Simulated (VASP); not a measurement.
# Rh (P6_3/mmc) in VASP: further runs

Rh is run at these levels: BLYP+D3(BJ), LDA; tasks: relaxation of cell and atoms.

Program: VASP 6.6.1. These are calculated values, not measurements. Logs are shortened: lines on timing, memory, paths and dates and some standing lists are left out, and cuts for length are marked.

### 1 The cell of the first run

Symmetry: P6_3/mmc, No. 194, hexagonal system. Conventional cell: a = 2.731 Å, b = 2.731 Å, c = 4.428 Å, α = 90.00°, β = 90.00°, γ = 120.00°. Rh (site symmetry -6m2) has 12 Rh at 2.72 to 2.73 Å within 3.6 Å.

This isn't the form of Rh at room conditions, which is fcc.

### 2 Relaxation of cell and atoms, BLYP+D3(BJ)

INCAR reads:

```
AGGAC = 1.0
AGGAX = 1.0
ALDAC = 0.0
ALDAX = 1.0
ALGO = Normal
EDIFF = 1E-7
EDIFFG = -0.02
ENCUT = 600
GGA = B5
IBRION = 2
ISIF = 3
ISMEAR = 1
IVDW = 12
LASPH = True
LCHARG = False
LREAL = False
LWAVE = False
NELM = 80
NSW = 80
PREC = Accurate
SIGMA = 0.15
VDW_A1 = 0.4298
VDW_A2 = 4.2359
VDW_S6 = 1.0
VDW_S8 = 2.6996
```

KPOINTS reads:

```
k-points
0
Gamma
  13 13 7
```

POSCAR reads:

```
Rh
1.0
    2.7309790000      0.0000000000      0.0000000000
   -1.3654900000      2.3650970000      0.0000000000
    0.0000000000      0.0000000000      4.4284890000
Rh
2
Direct
    0.6666666667      0.3333333333      0.7500000000
    0.3333333333      0.6666666667      0.2500000000
```

Potentials or basis: VASP PAW PBE potentials, release 64 (Rh_pv).

On the command line:

```sh
$ cat potpaw_PBE.64/Rh_pv/POTCAR > POTCAR
$ mpirun -np 1 vasp_std > vasp.out
```

OUTCAR:

```text
EDIFF = 1E-7
   EDIFFG = -0.02
   ENCUT = 600
   GGA = B5
   IBRION = 2
   ISIF = 3
   ISMEAR = 1
   IVDW = 12
   LASPH = True
   LREAL = False
   NELM = 80
   NSW = 80
   PREC = Accurate
 IVDW          = 12

 ion  position               nearest neighbor table
   1  0.667  0.333  0.750-   2 2.72   2 2.72   2 2.72   2 2.72   2 2.72   2 2.72
   2  0.333  0.667  0.250-   1 2.72   1 2.72   1 2.72   1 2.72   1 2.72   1 2.72

  LATTYP: Found a hexagonal cell.
 ALAT       =     2.7309790000
 C/A-ratio  =     1.6215756328

  Lattice vectors:

 A1 = (   2.7309790000,   0.0000000000,   0.0000000000)
 A2 = (  -1.3654900000,   2.3650970000,   0.0000000000)
 A3 = (   0.0000000000,   0.0000000000,   4.4284890000)

Analysis of symmetry for initial positions (statically):
=====================================================================
 Subroutine PRICEL returns:
 Original cell was already a primitive cell.

 Routine SETGRP: Setting up the symmetry group for a
 hexagonal supercell.

 Subroutine GETGRP returns: Found 24 space group operations
 (whereof 12 operations were pure point group operations)
 out of a pool of 24 trial point group operations.

The static configuration has the point symmetry D_3d.
 The point group associated with its full space group is D_6h.

Analysis of symmetry for dynamics (positions and initial velocities):
=====================================================================
 Subroutine PRICEL returns:
 Original cell was already a primitive cell.

 Routine SETGRP: Setting up the symmetry group for a
 hexagonal supercell.

 Subroutine GETGRP returns: Found 24 space group operations
 (whereof 12 operations were pure point group operations)
 out of a pool of 24 trial point group operations.

The dynamic configuration has the point symmetry D_3d.
 The point group associated with its full space group is D_6h.

 Subroutine INISYM returns: Found 24 space group operations
 (whereof 12 operations are pure point group operations),
 and found     1 'primitive' translations

----------------------------------------------------------------------------------------

                                     Primitive cell

  volume of cell :      28.6037

  direct lattice vectors                    reciprocal lattice vectors
     2.730979000  0.000000000  0.000000000     0.366169055  0.211407897  0.000000000
    -1.365490000  2.365097000  0.000000000     0.000000000  0.422815639  0.000000000
     0.000000000  0.000000000  4.428489000     0.000000000  0.000000000  0.225810655

  length of vectors
     2.730979000  2.730979084  4.428489000     0.422815652  0.422815639  0.225810655

  position of ions in fractional coordinates (direct lattice)
     0.666666667  0.333333333  0.750000000
     0.333333333  0.666666667  0.250000000

  ion indices of the primitive-cell ions
   primitive index   ion index
                 1           1
                 2           2
[... 62 lines left out ...]
 SYSTEM =  unknown system
   PREC   = accura    normal or accurate (medium, high low for compatibility)
   ISTART =      0    job   : 0-new  1-cont  2-samecut
   ICHARG =      2    charge: 1-file 2-atom 10-const
   ISPIN  =      1    spin polarized calculation?
   LNONCOLLINEAR =      F non collinear calculations
   LSORBIT =      F    spin-orbit coupling
   LASPH  =      T    aspherical Exc in radial PAW
   ENCUT  =  600.0 eV  44.10 Ry    6.64 a.u.   5.45  5.45  8.84*2*pi/ulx,y,z
   NELM   =     80;   NELMIN=  2; NELMDL= -5     # of ELM steps
   EDIFF  = 0.1E-06   stopping-criterion for ELM
   LREAL  =      F    real-space projection
   EDIFFG = -.2E-01   stopping-criterion for IOM
   NSW    =     80    number of steps for IOM
   IBRION =      2    ionic relax: 0-MD 1-quasi-New 2-CG
   NFREE  =      1    steps in history (QN), initial steepest desc. (CG)
   ISIF   =      3    stress and relaxation
   ISYM   =      2    0-nonsym 1-usesym 2-fastsym
   POTIM  = 0.5000    time-step for ionic-motion
   TEBEG  =    0.0;   TEEND  =   0.0 temperature during run
   PSTRESS=    0.0 pullay stress
   NELECT =      30.0000    total number of electrons
   NUPDOWN=      -1.0000    fix difference up-down
   EMIN   =  10.00;   EMAX   =-10.00  energy-range for DOS
   EFERMI =   0.00;   METHOD = LEGACY
   ISMEAR =     1;   SIGMA  =   0.15  broadening in eV -4-tet -1-fermi 0-gaus
   EFERMI_NEDOS =   21; number of points for ismear=-14 and -15
   IALGO  =     38    algorithm
   IMIX   =      4    mixing-type and parameters
     AMIX     =   0.40;   BMIX     =  1.00
     AMIX_MAG =   1.60;   BMIX_MAG =  1.00
  volume/ion in A,a.u.               =      14.30        96.51
  Fermi-wavevector in a.u.,A,eV,Ry     =   1.663314  3.143208 37.642069  2.766614
  Thomas-Fermi vector in A             =   2.750053
   LORBIT       =      0    0 simple, 1 ext, 2 COOP (PROOUT), +10 PAW based schemes
   GGA     = B5    functional components
   LHFCALC =     F    Hartree Fock is set to
   AEXX    =    0.0000 exact exchange contribution
   IVDW    =    12    specifies the selected vdW correction
   LEPSILON=     F    determine dielectric tensor
   LRPA    =     F    only Hartree local field effects (RPA)
 conjugate gradient relaxation of ions
 non-spin polarized calculation
 Methfessel and Paxton  Order N= 1 SIGMA  =   0.15
  energy-cutoff  :      600.00
  volume of cell :       28.60
 maximum number of plane-waves:       989
 NGX is ok and might be reduce to    24

--------------------------------------- Ionic step        1  -------------------------------------------

 number of electron      29.9999997 magnetization

 Free energy of the ion-electron system (eV)
  ---------------------------------------------------
  ext. energy  EPLUGINS =         0.00000000
  ---------------------------------------------------
  free energy    TOTEN  =       -12.21083546 eV

  energy without entropy =      -12.21053047  energy(sigma->0) =      -12.21073380

------------------------ aborting loop because EDIFF is reached ----------------------------------------

 Edisp (eV)   -2.86546

 E8    (eV) :    -2.1328
[... 191 lines left out ...]
--------------------------------------- Ionic step        6  -------------------------------------------

 number of electron      30.0000002 magnetization

 Free energy of the ion-electron system (eV)
  ---------------------------------------------------
  ext. energy  EPLUGINS =         0.00000000
  ---------------------------------------------------
  free energy    TOTEN  =       -12.13959220 eV

  energy without entropy =      -12.13925424  energy(sigma->0) =      -12.13947955

 E-fermi :  12.3652     XC(G=0): -13.3167

 val. band max:       12.3647511116   @ k =   0.3077   0.0769   0.4286
 cond. band min:      12.3745009048   @ k =   0.0769   0.0000   0.2857
 fundamental gap:      0.0097497931
 Fermi energy:        12.3651513518

 k-point     1 :       0.0000    0.0000    0.0000
  band No.  band energies     occupation
      1     -34.6688      2.00000
      2     -34.0115      2.00000
      3     -34.0115      2.00000
      4     -33.9330      2.00000
      5     -33.9056      2.00000
      6     -33.9056      2.00000
[... 505 lines left out ...]
      6     -33.9304      2.00000
[... 11 lines left out ...]
     18      15.4911      0.00000
     19      22.1028      0.00000

 [... further k-points ...]

------------------------ aborting loop because EDIFF is reached ----------------------------------------

 Edisp (eV)   -2.95561

 E8    (eV) :    -2.2004
[... 25 lines left out ...]
  FREE ENERGIE OF THE ION-ELECTRON SYSTEM (eV)
  ---------------------------------------------------
  free  energy   TOTEN  =       -15.0952007906 eV

  energy  without entropy=      -15.0948628357  energy(sigma->0) =      -15.09508814

 reached required accuracy - stopping structural energy minimisation
```

It took 6.2 min on 1 thread of Intel Xeon Platinum 8488C (Sapphire Rapids), shared host; peak memory 0.2 GiB.

Results:

* Free energy: -15.0952 eV
* Relaxed volume: 13.89 Å³/atom
* Relaxed cell: a = 2.708 Å, b = 2.708 Å, c = 4.374 Å, α = 90.00°, β = 90.00°, γ = 120.00°
* Space group after relaxing (to 0.1 Å): P6_3/mmc (No. 194)
* Energy gained by relaxing: 9.5 meV/atom
* Ionic steps: 6
* Pressure after relaxing: 0.1 GPa
* Band gap on the k mesh: zero (bands 15 and 16 overlap by 2.22 eV)
* Dispersion energy per atom: -1.478 eV

Step by step:
```
step  energy change (eV)  largest force (eV/Å)  pressure (GPa)  volume (Å³)
   1              0.0000                0.0000           -7.14        28.60
   2              0.0852                0.0000           20.42        26.05
   3             -0.0188                0.0000           -0.17        27.81
   4             -0.0188                0.0000            0.00        27.79
   5             -0.0188                0.0000            0.15        27.77
   6             -0.0189                0.0000            0.14        27.77
```

Final structure:
```cif
data_structure
_symmetry_space_group_name_H-M 'P 1'
_symmetry_Int_Tables_number 1
_cell_length_a 2.7077
_cell_length_b 2.7077
_cell_length_c 4.3742
_cell_angle_alpha 90.000
_cell_angle_beta 90.000
_cell_angle_gamma 120.000
_cell_volume 27.77
loop_
_atom_site_label
_atom_site_type_symbol
_atom_site_fract_x
_atom_site_fract_y
_atom_site_fract_z
_atom_site_occupancy
Rh1 Rh 0.66667 0.33333 0.75000 1
Rh2 Rh 0.33333 0.66667 0.25000 1
```

Caveat: the dispersion term is far too large for a dense solid, which distorts pressure and volume; the PAW data sets were made with another functional, which shifts forces and pressure a little.

### 3 Relaxation of cell and atoms, LDA

INCAR reads:

```
SYSTEM = Rh
PREC = Accurate
ENCUT = 600
EDIFF = 1E-6
ISMEAR = 1
SIGMA = 0.15
LREAL = .False.
LASPH = .True.
NELM = 80
ALGO = Normal
ISIF = 3
LWAVE = .False.
LCHARG = .False.
IBRION = 2
NSW = 80
EDIFFG = -0.02
```

KPOINTS reads:

```
regular mesh
0
Gamma
  13 13 7
  0 0 0
```

POSCAR is that of step 2.

Potentials or basis: VASP PAW LDA potentials, release 64 (Rh_pv).

On the command line:

```sh
$ cat potpaw_LDA.64/Rh_pv/POTCAR > POTCAR
$ mpirun -np 1 vasp_std > vasp.out
```

OUTCAR:

```text
SYSTEM = Rh
   PREC = Accurate
   ENCUT = 600
   EDIFF = 1E-6
   ISMEAR = 1
   LREAL = .False.
   LASPH = .True.
   NELM = 80
   ISIF = 3
   IBRION = 2
   NSW = 80
   EDIFFG = -0.02

 ion  position               nearest neighbor table
   1  0.667  0.333  0.750-   2 2.72   2 2.72   2 2.72   2 2.72   2 2.72   2 2.72
   2  0.333  0.667  0.250-   1 2.72   1 2.72   1 2.72   1 2.72   1 2.72   1 2.72

  LATTYP: Found a hexagonal cell.
 ALAT       =     2.7309790000
 C/A-ratio  =     1.6215756328

  Lattice vectors:

 A1 = (   2.7309790000,   0.0000000000,   0.0000000000)
 A2 = (  -1.3654900000,   2.3650970000,   0.0000000000)
 A3 = (   0.0000000000,   0.0000000000,   4.4284890000)

Analysis of symmetry for initial positions (statically):
=====================================================================
[... 363 lines left out ...]

  energy without entropy =      -17.28337693  energy(sigma->0) =      -17.28322197

 E-fermi :  12.4646     XC(G=0): -14.5603

 val. band max:       12.4554897546   @ k =   0.3846   0.0000   0.2857
 cond. band min:      12.4646206003   @ k =   0.3077   0.0769   0.4286
 fundamental gap:      0.0091308457
 Fermi energy:        12.4645812342

 k-point     1 :       0.0000    0.0000    0.0000
  band No.  band energies     occupation
      1     -34.7445      2.00000
      2     -33.9826      2.00000
      3     -33.9826      2.00000
      4     -33.8883      2.00000
      5     -33.8611      2.00000
      6     -33.8611      2.00000
[... 505 lines left out ...]
      6     -33.8897      2.00000
[... 11 lines left out ...]
     18      15.5547      0.00000
     19      22.4370      0.00000

 [... further k-points ...]

------------------------ aborting loop because EDIFF is reached ----------------------------------------

  FORCE on cell =-STRESS in cart. coord.  units (eV):
  Direction    XX          YY          ZZ          XY          YZ          ZX
  --------------------------------------------------------------------------------------
  -------------------------------------------------------------------------------------
  Total        0.0005487      0.0005487      0.0140680     -0.0000000      0.0000000      0.0000000
  in kB        0.0330407      0.0330407      0.8471267     -0.0000000      0.0000000      0.0000000
  external PRESSURE =       0.3044027 kB  Pullay stress =       0.0000000 kB
[... 17 lines left out ...]
  FREE ENERGIE OF THE ION-ELECTRON SYSTEM (eV)
  ---------------------------------------------------
  free  energy   TOTEN  =       -17.2831444923 eV

  energy  without entropy=      -17.2833769311  energy(sigma->0) =      -17.28322197

 reached required accuracy - stopping structural energy minimisation
```

Wall time 3 min (1 thread of Intel Xeon Platinum 8488C (Sapphire Rapids), shared host); peak memory 0.18 GiB.

What came out:

```yaml
Free_energy: -17.2831 eV
Relaxed_volume: 13.30 Å³/atom
Relaxed_cell: a = 2.669 Å, b = 2.669 Å, c = 4.314 Å, α = 90.00°, β = 90.00°, γ = 120.00°
Space_group_after_relaxing_to_0.1_Å: P6_3/mmc (No. 194)
Energy_gained_by_relaxing: 63.5 meV/atom
Ionic_steps: 6
Pressure_after_relaxing: 0.0 GPa
Band_gap_on_the_k_mesh: zero (bands 15 and 16 overlap by 2.49 eV)
```

The path:
```
step  energy change (eV)  largest force (eV/Å)  pressure (GPa)  volume (Å³)
   1              0.0000                0.0000          -18.97        28.60
   2              0.9366                0.0000           91.60        22.15
   3             -0.1264                0.0000           -1.52        26.74
   4             -0.1270                0.0000           -0.43        26.64
   5             -0.1270                0.0000            0.05        26.61
   6             -0.1271                0.0000            0.03        26.61
```

Final structure:
```
Rh
1.0
     2.66877    0.00000    0.00000
    -1.33438    2.31122    0.00000
     0.00000    0.00000    4.31363
Rh
2
Direct
  0.66667 0.33333 0.75000
  0.33333 0.66667 0.25000
```

Levels at points of the mesh, in eV from the Fermi level:
| k point | band 13 | band 14 | band 15 | band 16 | band 17 | band 18 |
| --- | --- | --- | --- | --- | --- | --- |
| (0.00, 0.00, 0.00) | -2.69 | -2.07 | -2.07 | 0.11 | 0.11 | 0.62 |
